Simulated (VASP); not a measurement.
# MoS4 in VASP: further runs

The runs below take MoS4 through single point, relaxation of the atoms, with PBEsol.

Program: VASP 6.6.1. These are calculated values, not measurements. Logs are shortened: lines on timing, memory, paths and dates and some standing lists are left out, and cuts for length are marked.

## Step 1: The cell of the first run

The cell holds a slab with vacuum, 5 atoms: a = 3.142 Å, b = 3.142 Å, c = 46.558 Å, α = 90.00°, β = 90.00°, γ = 120.00°.

## Step 2: Single point, PBEsol

Input file INCAR:

```
SYSTEM = MoS4
PREC = Accurate
ENCUT = 520
EDIFF = 1E-6
ISMEAR = 0
SIGMA = 0.05
LREAL = .False.
LASPH = .True.
NELM = 80
ALGO = Normal
ISIF = 2
LWAVE = .False.
LCHARG = .True.
LDIPOL = .True.
IDIPOL = 3
DIPOL = 0.5 0.5 0.500
GGA = PS
LELF = .True.
LVHAR = .True.
LVACPOTAV = .True.
NBANDS = 27
```

Input file KPOINTS:

```
regular mesh
0
Gamma
  9 9 1
  0 0 0
```

Input file POSCAR:

```
MoS4
1.0
    3.1415002746      0.0000000000      0.0000000000
   -1.5707501373      2.7206190438      0.0000000000
    0.0000000000      0.0000000000     46.5584351820
S Mo
4 1
Direct
    0.3333333333      0.6666666667      0.1610878882
    0.3333333333      0.6666666667      0.4665348031
    0.3333333333      0.6666666667      0.5334651969
    0.3333333333      0.6666666667      0.8389121118
    0.0000000000      0.0000000000      0.5000000000
```

Potentials or basis: VASP PAW PBE potentials, release 64 (S, Mo_sv).

The run is started by

```
$ cat potpaw_PBE.64/S/POTCAR potpaw_PBE.64/Mo_sv/POTCAR > POTCAR
$ mpirun -np 1 vasp_std > vasp.out
```

OUTCAR:

```text
SYSTEM = MoS4
   PREC = Accurate
   ENCUT = 520
   EDIFF = 1E-6
   ISMEAR = 0
   LREAL = .False.
   LASPH = .True.
   NELM = 80
   ISIF = 2
   GGA = PS

 ion  position               nearest neighbor table
   1  0.333  0.667  0.161-
   2  0.333  0.667  0.467-   5 2.39   5 2.39   5 2.39
   3  0.333  0.667  0.533-   5 2.39   5 2.39   5 2.39
   4  0.333  0.667  0.839-
   5  0.000  0.000  0.500-   2 2.39   3 2.39   2 2.39   3 2.39   2 2.39   3 2.39

  LATTYP: Found a hexagonal cell.
 ALAT       =     3.1415002746
 C/A-ratio  =    14.8204460011

  Lattice vectors:

 A1 = (   3.1415002746,   0.0000000000,   0.0000000000)
 A2 = (  -1.5707501373,   2.7206190438,   0.0000000000)
 A3 = (   0.0000000000,   0.0000000000,  46.5584351820)

Analysis of symmetry for initial positions (statically):
=====================================================================
 Subroutine PRICEL returns:
 Original cell was already a primitive cell.

 Routine SETGRP: Setting up the symmetry group for a
 hexagonal supercell.

 Subroutine GETGRP returns: Found 12 space group operations
 (whereof 12 operations were pure point group operations)
 out of a pool of 24 trial point group operations.

The static configuration has the point symmetry D_3h.

Analysis of symmetry for dynamics (positions and initial velocities):
=====================================================================
 Subroutine PRICEL returns:
 Original cell was already a primitive cell.

 Routine SETGRP: Setting up the symmetry group for a
 hexagonal supercell.

 Subroutine GETGRP returns: Found 12 space group operations
 (whereof 12 operations were pure point group operations)
 out of a pool of 24 trial point group operations.

The dynamic configuration has the point symmetry D_3h.

 Subroutine INISYM returns: Found 12 space group operations
 (whereof 12 operations are pure point group operations),
 and found     1 'primitive' translations

----------------------------------------------------------------------------------------

                                     Primitive cell

  volume of cell :     397.9268

  direct lattice vectors                    reciprocal lattice vectors
     3.141500275  0.000000000  0.000000000     0.318319246  0.183781703  0.000000000
    -1.570750137  2.720619044  0.000000000     0.000000000  0.367563405  0.000000000
     0.000000000  0.000000000 46.558435182     0.000000000  0.000000000  0.021478385

  length of vectors
     3.141500275  3.141500275 46.558435182     0.367563405  0.367563405  0.021478385

  position of ions in fractional coordinates (direct lattice)
     0.333333333  0.666666667  0.161087888
     0.333333333  0.666666667  0.466534803
     0.333333333  0.666666667  0.533465197
     0.333333333  0.666666667  0.838912112
     0.000000000  0.000000000  0.500000000

  ion indices of the primitive-cell ions
   primitive index   ion index
                 1           1
                 2           2
                 3           3
                 4           4
                 5           5

----------------------------------------------------------------------------------------

 KPOINTS: regular mesh

Automatic generation of k-mesh.
 Grid dimensions read from file:
 generate k-points for:    9    9    1

 Generating k-lattice:

  Cartesian coordinates                     Fractional coordinates (reciprocal lattice)
     0.035368805  0.020420189  0.000000000     0.111111111 -0.000000000  0.000000000
     0.000000000  0.040840378  0.000000000     0.000000000  0.111111111  0.000000000
     0.000000000  0.000000000  0.021478385     0.000000000  0.000000000  1.000000000

  Length of vectors
     0.040840378  0.040840378  0.021478385

  Shift w.r.t. Gamma in fractional coordinates (k-lattice)
     0.000000000  0.000000000  0.000000000

 Subroutine IBZKPT returns following result:
 ===========================================

 Found     12 irreducible k-points:

 Following reciprocal coordinates:
            Coordinates               Weight
  0.000000  0.000000  0.000000      1.000000
  0.111111 -0.000000  0.000000      6.000000
  0.222222  0.000000  0.000000      6.000000
  0.333333  0.000000  0.000000      6.000000
  0.444444  0.000000  0.000000      6.000000
  0.111111  0.111111  0.000000      6.000000
  0.222222  0.111111  0.000000     12.000000
  0.333333  0.111111  0.000000     12.000000
  0.444444  0.111111  0.000000      6.000000
  0.222222  0.222222  0.000000      6.000000
  0.333333  0.222222  0.000000     12.000000
  0.333333  0.333333  0.000000      2.000000
   k-points           NKPTS =     12   k-points in BZ     NKDIM =     12   number of bands    NBANDS=     27
   number of dos      NEDOS =    301   number of ions     NIONS =      5
   total plane-waves  NPLWV = 201600
   dimension x,y,z NGX =    24 NGY =   24 NGZ =  350
   dimension x,y,z NGXF=    48 NGYF=   48 NGZF=  700
   ions per type =               4   1
   NGX,Y,Z   is equivalent  to a cutoff of  12.70, 12.70, 12.50 a.u.
   NGXF,Y,Z  is equivalent  to a cutoff of  25.40, 25.40, 24.99 a.u.
 SYSTEM =  MoS4
   PREC   = accura    normal or accurate (medium, high low for compatibility)
   ISTART =      0    job   : 0-new  1-cont  2-samecut
   ICHARG =      2    charge: 1-file 2-atom 10-const
   ISPIN  =      1    spin polarized calculation?
   LNONCOLLINEAR =      F non collinear calculations
   LSORBIT =      F    spin-orbit coupling
   LASPH  =      T    aspherical Exc in radial PAW
   ENCUT  =  520.0 eV  38.22 Ry    6.18 a.u.   5.84  5.84 86.57*2*pi/ulx,y,z
   NELM   =     80;   NELMIN=  2; NELMDL= -5     # of ELM steps
   EDIFF  = 0.1E-05   stopping-criterion for ELM
   LREAL  =      F    real-space projection
[... 7 lines left out ...]
   TEBEG  =    0.0;   TEEND  =   0.0 temperature during run
   PSTRESS=    0.0 pullay stress
   NELECT =      38.0000    total number of electrons
   NUPDOWN=      -1.0000    fix difference up-down
   EMIN   =  10.00;   EMAX   =-10.00  energy-range for DOS
   EFERMI =   0.00;   METHOD = LEGACY
   ISMEAR =     0;   SIGMA  =   0.05  broadening in eV -4-tet -1-fermi 0-gaus
   EFERMI_NEDOS =   21; number of points for ismear=-14 and -15
   IALGO  =     38    algorithm
   IMIX   =      4    mixing-type and parameters
     AMIX     =   0.40;   BMIX     =  1.00
     AMIX_MAG =   1.60;   BMIX_MAG =  1.00
  volume/ion in A,a.u.               =      79.59       537.07
  Fermi-wavevector in a.u.,A,eV,Ry     =   0.748287  1.414058  7.618360  0.559934
  Thomas-Fermi vector in A             =   1.844540
   LORBIT       =      0    0 simple, 1 ext, 2 COOP (PROOUT), +10 PAW based schemes
   GGA     = PS    functional components
   LHFCALC =     F    Hartree Fock is set to
   AEXX    =    0.0000 exact exchange contribution
   IVDW    =     0    specifies the selected vdW correction
   LEPSILON=     F    determine dielectric tensor
   LRPA    =     F    only Hartree local field effects (RPA)
 non-spin polarized calculation
 Gauss-broadening in eV      SIGMA  =   0.05
  energy-cutoff  :      520.00
  volume of cell :      397.93
 maximum number of plane-waves:     10760
 NGX is ok and might be reduce to    24

 dipolmoment           0.000000      0.000000      0.000000 electrons x Angstroem

 number of electron      38.0000000 magnetization

 dipolmoment           0.000000      0.000000     -0.000000 electrons x Angstroem

 Free energy of the ion-electron system (eV)
  ---------------------------------------------------
  ext. energy  EPLUGINS =         0.00000000
  ---------------------------------------------------
  free energy    TOTEN  =       -28.03623766 eV

  energy without entropy =      -28.01972411  energy(sigma->0) =      -28.02798089

 E-fermi :  -3.8085     XC(G=0):  -3.2662

 val. band max:       -3.8223050244   @ k =   0.1111   0.1111   0.0000
 cond. band min:      -3.7842896245   @ k =   0.4444   0.1111   0.0000
 fundamental gap:      0.0380153999
 Fermi energy:        -3.8084616860

 k-point     1 :       0.0000    0.0000    0.0000
  band No.  band energies     occupation
      1     -64.5420      2.00000
      2     -38.7507      2.00000
      3     -38.4918      2.00000
      4     -38.4918      2.00000
      5     -18.0540      2.00000
      6     -16.6906      2.00000
[... 19 lines left out ...]
     26       1.8770      0.00000
     27       2.0497      0.00000

 k-point     2 :       0.1111   -0.0000    0.0000
  band No.  band energies     occupation
      1     -64.5367      2.00000
      2     -38.7404      2.00000
      3     -38.5438      2.00000
      4     -38.5036      2.00000
      5     -17.8609      2.00000
      6     -16.6119      2.00000
[... 19 lines left out ...]
     26       2.1981      0.00000
     27       2.2950      0.00000

 k-point     3 :       0.2222    0.0000    0.0000
  band No.  band energies     occupation
      1     -64.5234      2.00000
      2     -38.7144      2.00000
      3     -38.6735      2.00000
      4     -38.5332      2.00000
      5     -17.3347      2.00000
      6     -16.3985      2.00000
[... 19 lines left out ...]
     26       2.8683      0.00000
     27       2.9880      0.00000

 k-point     4 :       0.3333    0.0000    0.0000
  band No.  band energies     occupation
      1     -64.5081      2.00000
      2     -38.8179      2.00000
      3     -38.6846      2.00000
      4     -38.5667      2.00000
      5     -16.6441      2.00000
      6     -16.1249      2.00000
[... 19 lines left out ...]
     26       3.6379      0.00000
     27       3.8145      0.00000
[... 156 lines left out ...]
      4     -38.6381      2.00000
      5     -16.3094      2.00000
      6     -15.9749      2.00000
[... 19 lines left out ...]
     26       4.1155      0.00000
     27       4.5602      0.00000

 k-point    11 :       0.3333    0.2222    0.0000
  band No.  band energies     occupation
      1     -64.4937      2.00000
      2     -38.8593      2.00000
      3     -38.6934      2.00000
      4     -38.6565      2.00000
      5     -15.8814      2.00000
      6     -15.7919      2.00000
[... 19 lines left out ...]
     26       3.2527      0.00000
     27       4.7732      0.00000

 k-point    12 :       0.3333    0.3333    0.0000
  band No.  band energies     occupation
      1     -64.4910      2.00000
      2     -38.8169      2.00000
      3     -38.7673      2.00000
      4     -38.6513      2.00000
      5     -15.7307      2.00000
      6     -15.7141      2.00000
[... 19 lines left out ...]
     26       3.5283      0.00000
     27       3.8207      0.00000

------------------------ aborting loop because EDIFF is reached ----------------------------------------

  FORCE on cell =-STRESS in cart. coord.  units (eV):
  Direction    XX          YY          ZZ          XY          YZ          ZX
  --------------------------------------------------------------------------------------
  -------------------------------------------------------------------------------------
  Total       -7.1945863     -7.1945863     -0.0091846      0.0000000     -0.0000000      0.0000000
  in kB      -28.9676454    -28.9676454     -0.0369800      0.0000000     -0.0000000      0.0000000
  external PRESSURE =     -19.3240903 kB  Pullay stress =       0.0000000 kB

 VOLUME and BASIS-vectors are now :
 -----------------------------------------------------------------------------
  energy-cutoff  :      520.00
  volume of cell :      397.93
      direct lattice vectors                 reciprocal lattice vectors
     3.141500275  0.000000000  0.000000000     0.318319246  0.183781703  0.000000000
    -1.570750137  2.720619044  0.000000000     0.000000000  0.367563405  0.000000000
     0.000000000  0.000000000 46.558435182     0.000000000  0.000000000  0.021478385

 POSITION                                       TOTAL-FORCE (eV/Angst)
 -----------------------------------------------------------------------------------
     -0.00000      1.81375      7.50000        -0.000000      0.000000      0.000091
     -0.00000      1.81375     21.72113         0.000000      0.000000     -0.009487
     -0.00000      1.81375     24.83730         0.000000     -0.000000      0.009487
     -0.00000      1.81375     39.05844        -0.000000      0.000000     -0.000091
      0.00000      0.00000     23.27922        -0.000000      0.000000     -0.000000
 -----------------------------------------------------------------------------------
    total drift:                                0.000000     -0.000000     -0.000000

  FREE ENERGIE OF THE ION-ELECTRON SYSTEM (eV)
  ---------------------------------------------------
  free  energy   TOTEN  =       -28.0362376577 eV

  energy  without entropy=      -28.0197241143  energy(sigma->0) =      -28.02798089

 vacuum level on the upper side and lower side of the slab         3.210         3.210
```

It took 6.4 min on 1 thread of Intel Xeon Platinum 8259CL at 2.50GHz (Skylake/Cascade Lake), shared host; peak memory 0.53 GiB.

What came out:

```yaml
Free_energy: -28.0362 eV
Largest_force: 0.009 eV/Å
Band_gap_on_the_k_mesh: zero (bands 19 and 20 overlap by 2.21 eV)
```

Forces in eV/Å, atoms in the order of the input:
```
S    0.000  0.000  0.000
S    0.000  0.000 -0.009
S    0.000  0.000  0.009
S    0.000  0.000  0.000
Mo   0.000  0.000  0.000
```

Caveat: the PAW data sets were made with another functional, which shifts forces and pressure a little.

## Step 3: Relaxation of the atoms, PBEsol

Input file INCAR:

```
PREC = Accurate
ENCUT = 520
EDIFF = 1E-7
ISMEAR = 0
SIGMA = 0.05
LREAL = F
LASPH = T
NELM = 80
ALGO = Normal
ISIF = 2
LWAVE = F
LCHARG = F
LDIPOL = T
IDIPOL = 3
DIPOL = 0.5 0.5 0.500
GGA = PS
IBRION = 2
NSW = 80
EDIFFG = -0.02
```

Input file KPOINTS:

```
regular mesh
0
Gamma
  9 9 1
```

POSCAR is that of step 2.

Potentials or basis: VASP PAW PBE potentials, release 64 (S, Mo_sv).

The run is started by

```
$ cat potpaw_PBE.64/S/POTCAR potpaw_PBE.64/Mo_sv/POTCAR > POTCAR
$ mpirun -np 1 vasp_std > vasp.out
```

It took 6.3 min on 1 thread of Intel Xeon (Emerald Rapids), shared host; peak memory 0.51 GiB.

Results (log left out):

```
Free energy                  : -28.0362 eV
Largest force after relaxing : 0.010 eV/Å
Band gap on the k mesh       : zero (bands 19 and 20 overlap by 2.21 eV)
```

Forces on the atoms (eV/Å):
```
S    0.000  0.000  0.000
S    0.000  0.000 -0.010
S    0.000  0.000  0.010
S    0.000  0.000  0.000
Mo   0.000  0.000  0.000
```

Final structure:
```
S Mo
1.0
     3.14150    0.00000    0.00000
    -1.57075    2.72062    0.00000
     0.00000    0.00000   46.55844
S Mo
4 1
Direct
  0.33333 0.66667 0.16109
  0.33333 0.66667 0.46653
  0.33333 0.66667 0.53347
  0.33333 0.66667 0.83891
  0.00000 0.00000 0.50000
```

Levels at points of the mesh, in eV from the Fermi level:
| k point | band 16 | band 17 | band 18 | band 19 | band 20 | band 21 | band 22 | band 23 |
| --- | --- | --- | --- | --- | --- | --- | --- | --- |
| (0.00, 0.00, 0.00) | -1.49 | -0.09 | 1.89 | 1.89 | 1.89 | 1.89 | 2.87 | 2.87 |

Caveat: the relaxation stopped at its first step, so nothing moved; the PAW data sets were made with another functional, which shifts forces and pressure a little.

The gap in the log of VASP goes by the Fermi energy; the results here count the filled bands.